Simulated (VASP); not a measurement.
Runs of VASP 6.6.1 on Cu3Au. The structure is that of space group Pm-3m (No. 221), or close to it. The cells are those of the table. 

| task | cell | k mesh | gap on the mesh (eV) | pressure (GPa) |
| --- | --- | --- | --- | --- |
| single point | a = 3.731, b = 3.731, c = 3.639 Å, 4 atoms | 14 × 14 × 14 | none | 2.2 |
| relaxation of cell and atoms | relaxed from a = 3.735 Å, 4 atoms | 12 × 12 × 12 | none | 0.0 |
| single point | a = 3.745, b = 3.745, c = 3.639 Å, 4 atoms | 14 × 14 × 14 | none | (a) |
| single point | a = 3.713 Å, 4 atoms | 12 × 12 × 12 | none | 0.5 |

Alike in all rows: level PBEsol; potentials or basis VASP PAW PBE potentials, release 64 (Cu, Au); no spin polarisation; cutoff (eV) 600; smearing gaussian 0.1 eV.

Task: Estimate the missing entries.

Result: (a) 0.9.

Caveats: the PAW data sets were made with another functional, which shifts forces and pressure a little; spin-orbit coupling is left out, which moves the levels of the heavy elements.

A k mesh can miss the band edges, and the runs leave out spin-orbit coupling on Au.

A gap of «none» marks levels without a gap at the run's occupations.

Wall times with 4 atoms in the input: PBEsol cell relaxation, 2.1 min; PBEsol single point (3 runs), 60 s to 3.3 min each. They ran on one MPI rank of Intel Xeon 6975P-C (Granite Rapids). Launch command: `mpirun -np 1 vasp_std > vasp.out`. Each time covers all that its run computed. The hosts were shared with other jobs, which can slow a run.
